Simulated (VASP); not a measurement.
Here is a VASP 6.6.1 calculation.

The input INCAR:

```
SYSTEM = Na4CoO3
PREC     = Accurate       ! precision mode
ENCUT    = 520            ! plane-wave cutoff, eV
EDIFF    = 1E-8           ! SCF threshold, eV
ISMEAR   = -1             ! smearing method
SIGMA    = 0.02           ! smearing width, eV
LREAL    = Auto         
LASPH    = .TRUE.         ! aspherical terms in the spheres
NELM     = 150            ! most SCF steps
ALGO     = Normal         ! electronic algorithm
ISIF     = 2              ! what is computed and relaxed
LWAVE    = .FALSE.        ! write WAVECAR
LCHARG   = .FALSE.        ! write CHGCAR
ISPIN    = 2              ! spin polarisation
MAGMOM   = -2.3 2.3 0 0 0 0 0 0 0 0 0 0 0 0 0 0 ! initial moments
LORBIT   = 11             ! projections on sites
LMAXMIX  = 4              ! l up to which the mixer works
LDAU     = .TRUE.         ! DFT+U
LDAUTYPE = 2            
LDAUL    = 2 -1 -1        ! shell
LDAUU    = 3.3 0 0        ! U, eV
LDAUJ    = 0 0 0        
LDAUPRINT= 1            
GGA      = PS             ! functional
LEFG     = .TRUE.       
NBANDS   = 73             ! bands
KPAR     = 4
```

Contents of KPOINTS:

```
regular mesh
0
G
  5 5 3
  0 0 0
```

Contents of POSCAR:

```
Na4CoO3
1.0
    5.4965000000     -2.8745000000      0.0000000000
    5.4965000000      2.8745000000      0.0000000000
   -3.3015829917      0.0000000000      7.4294313207
Co Na O
2 8 6
Direct
    0.6654998082      0.3665290728      0.7871397269
    0.3665290728      0.6654998082      0.2871397269
    0.1354388903      0.5537805276      0.8877341370
    0.5537805276      0.1354388903      0.3877341370
    0.7573127492      0.0953936069      0.0745420196
    0.0953936069      0.7573127492      0.5745420196
    0.9008148812      0.5876591316      0.1660273775
    0.5876591316      0.9008148812      0.6660273775
    0.3064255987      0.9894367497      0.9824576538
    0.9894367497      0.3064255987      0.4824576538
    0.6882651860      0.6682305154      0.8724233701
    0.6682305154      0.6882651860      0.3724233701
    0.9164925268      0.0191265521      0.8303906981
    0.0191265521      0.9164925268      0.3303906981
    0.3543731397      0.3446210639      0.6460850169
    0.3446210639      0.3543731397      0.1460850169
```

Potentials or basis: VASP PAW PBE potentials, release 64 (Co, Na_pv, O).

The run is started by

```console
$ cat potpaw_PBE.64/Co/POTCAR potpaw_PBE.64/Na_pv/POTCAR potpaw_PBE.64/O/POTCAR > POTCAR
$ mpirun -np 4 vasp_std > vasp.out
```

**Question.** What does it give for the pressure?

**Answer.** -0.9 GPa.

**Question.** Predict the largest force.

**Answer.** 0.314 eV/Å.

**Question.** Estimate the net moment.

**Answer.** 0.00 μB per cell.

Eigenvalues of the final occupation matrices:
```tsv
site	spin	trace	eigenvalues
site 1 d	1	2.34	0.10 0.19 0.27 0.82 0.95
site 1 d	2	4.85	0.91 0.96 0.98 1.00 1.01
site 2 d	1	4.85	0.91 0.96 0.98 1.00 1.01
site 2 d	2	2.34	0.10 0.19 0.27 0.82 0.95
```

Caveat: without QUAD_EFG the Cq values of the log hold for a quadrupole moment of 1 mb, not for the nuclei; the PAW data sets were made with another functional, which shifts forces and pressure a little. The state reached can hang on the start; a lower one may exist.

Time and hardware: the VASP run behind this (16 atoms in its input) took 15 min on 4 MPI ranks of Intel Xeon Platinum 8488C (Sapphire Rapids). The host was shared with other jobs, which can slow a run.
